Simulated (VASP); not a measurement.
Here is a VASP 6.6.1 calculation.

The input INCAR:

```
SYSTEM = Te2Pd
  PREC = Accurate
  ENCUT = 400
  EDIFF = 1E-6
  ISMEAR = 0
  SIGMA = 0.1
  LREAL = .False.
  LASPH = .True.
  NELM = 120
  ALGO = Normal
  ISIF = 2
  LWAVE = .False.
  LCHARG = .False.
  LDIPOL = .True.
  IDIPOL = 3
  DIPOL = 0.5 0.5 0.525
  GGA = PE
  IVDW = 12
  NBANDS = 18
  GGA_COMPAT = .False.
  NELMDL = -8
```

KPOINTS

```
Automatic mesh
0
Gamma
  12 12 1
  0 0 0
```

POSCAR

```
Te2Pd
1.0
    3.5050283840      0.0000000000      0.0000000000
   -1.7525141920      3.0354436215      0.0000000000
    0.0000000000      0.0000000000     24.3390901358
Pd Te
1 2
Direct
    0.6666666667      1.3333333333      0.5254734928
    0.3333333333      0.6666666667      0.6014641490
    0.3333333333      0.6666666667      0.4494828365
```

Potentials or basis: VASP PAW PBE potentials, release 64 (Pd, Te).

Command:

```console
$ cat potpaw_PBE.64/Pd/POTCAR potpaw_PBE.64/Te/POTCAR > POTCAR
$ mpirun -np 1 vasp_std > vasp.out
```

Question: What does it give for the dispersion energy per atom?

Answer: -0.387 eV.

Question: What does it give for the band gap on the k mesh?

Answer: Zero (bands 11 and 12 overlap by 2.84 eV).

Caveat: spin-orbit coupling is left out, which moves the levels of the heavy elements.

Cost: the PBE+D3(BJ) single point behind this (3 atoms in its input) needed 2.2 min of wall time on one MPI rank of Intel Xeon 8481C. The host was shared with other jobs.
